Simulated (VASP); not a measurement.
Here is a VASP 6.6.1 calculation.

File INCAR:

```
PREC = Accurate
ENCUT = 500
EDIFF = 1E-6
ISMEAR = 1
SIGMA = 0.15
LREAL = F
LASPH = T
NELM = 120
ALGO = Normal
ISIF = 2
LWAVE = F
LCHARG = T
GGA = PE
LELF = T
LVHAR = T
NBANDS = 12
GGA_COMPAT = F
```

The input KPOINTS:

```
Automatic mesh
0
Gamma
  14 14 14
```

File POSCAR:

```
Tc
1.0
    0.0000000000      1.9500000000      1.9500000000
    1.9500000000      0.0000000000      1.9500000000
    1.9500000000      1.9500000000      0.0000000000
Tc
1
Direct
    0.0000000000      0.0000000000      0.0000000000
```

Potentials or basis: VASP PAW PBE potentials, release 64 (Tc_pv).

Launch:

```console
$ cat potpaw_PBE.64/Tc_pv/POTCAR > POTCAR
$ mpirun -np 1 vasp_std > vasp.out
```

(1) Predict the pressure.

(2) Predict the band gap on the k mesh.

Results:

(1) -7.0 GPa.

(2) zero (an odd number of electrons rules out a gap without spin polarisation).

Caveat: the cell stands under tension.

Cost: the PBE single point behind this needed 13 s on one MPI rank of AMD EPYC 7R13 (Zen 3). The host was shared, so the time is rough.
